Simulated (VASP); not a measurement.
Set up this calculation in VASP 6.6.1, as the native input.

* Task: single point
* Functional: PBE
* Potentials or basis: VASP PAW PBE potentials, release 64 (Si)
* Cutoff: 500 eV
* k mesh: 12 × 12 × 12
* Occupations: gaussian, width 0.02 eV
* Spin: no spin polarisation
* Dipole correction: no
* Further INCAR settings: ALGO = Normal; EDIFF = 1e-06; NBANDS = 11

The structure of Si lies in POSCAR:

```
Si
1.0
    0.0000000000      2.7009711380      2.7009711380
    2.7009711380      0.0000000000      2.7009711380
    2.7009711380      2.7009711380      0.0000000000
Si
2
Direct
    0.7500000000      0.7500000000      0.7500000000
    0.5000000000      0.5000000000      0.5000000000
```

These files were run (other wordings do the same):

INCAR

```
SYSTEM = Si
  PREC = Accurate
  ENCUT = 500
  EDIFF = 1E-6
  ISMEAR = 0
  SIGMA = 0.02
  LREAL = .FALSE.
  LASPH = .TRUE.
  NELM = 120
  ALGO = Normal
  ISIF = 2
  LWAVE = .FALSE.
  LCHARG = .TRUE.
  GGA = PE
  LELF = .TRUE.
  LVHAR = .TRUE.
  NBANDS = 11
  GGA_COMPAT = .FALSE.
```

KPOINTS

```
Automatic mesh
0
G
  12 12 12
  0 0 0
```

Potentials or basis: VASP PAW PBE potentials, release 64 (Si).

Command:

```bash
$ cat potpaw_PBE.64/Si/POTCAR > POTCAR
$ mpirun -np 1 vasp_std > vasp.out
```

Results of the run:

| Item | Value |
| --- | --- |
| Pressure | 3.5 GPa |
| Band gap on the k mesh | 0.54 eV (least direct gap 2.57 eV) |

Caveat: the cell stands under pressure.

Run time: 13 s on 1 thread of Intel Xeon 8481C (shared host), peak memory 0.16 GiB.
